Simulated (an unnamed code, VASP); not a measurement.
## Cr2W: VASP beside the unnamed code

```
CELL_PARAMETERS angstrom
4.39850 0.00000 0.00000
-2.19925 3.80921 0.00000
0.00000 0.00000 2.43302
ATOMIC_POSITIONS crystal
Cr 0.33333 0.66667 0.50000
Cr 0.66667 0.33333 0.50000
W 0.00000 0.00000 0.00000
```

Alike in both runs: task relaxation of cell and atoms; functional PBE; k mesh 12 × 12 × 18; occupations gaussian, width 0.1 eV; no spin polarisation.

|  | VASP | unnamed code |
| --- | --- | --- |
| version | VASP 6.6.1 | unnamed code |
| potentials or method | VASP PAW PBE potentials, release 64 (Cr_pv, W_sv) | scalar-relativistic, plane waves, PAW |
| plane-wave cutoff (eV) | 600 | 420 |
| valence electrons in the cell | 38 | 42 |

|  | VASP | unnamed code | unnamed code less VASP |
| --- | --- | --- | --- |
| gap on the k mesh at the Fermi level, each at its own relaxed structure (eV) | none | none | - |
| relaxed volume (Å³/atom) | 13.57 | 13.57 | -0.001 |
| relaxed length of the cell vector where the two differ most in proportion (Å) | 2.464 | 2.461 | -0.0033 |

A gap of «none» marks a metal or a gap that the smearing closes. VASP's potentials hold 38 valence electrons a cell and the unnamed code's 42, so a difference there can come from the potentials and not from the codes.

Spin-orbit coupling is off throughout.

Run times:

|  | VASP | unnamed code |
| --- | --- | --- |
| wall time | not given | 30 s |
| run on | 1 core | 1 thread |
| processor | virtual AMD Turin | Intel Xeon 6975P-C (Granite Rapids) |
| launch command | `mpirun -np 1 vasp_std > vasp.out` | `dft run input.yaml --threads 1 --pin off --max-ram 2560MiB --backend cpu --events-out ev --progress --plain --runs-dir out` |

Each run was timed once on a host shared with other jobs, which can slow it. The unnamed code's time covers its whole relaxation, of 5 steps. The unnamed code was a development build.
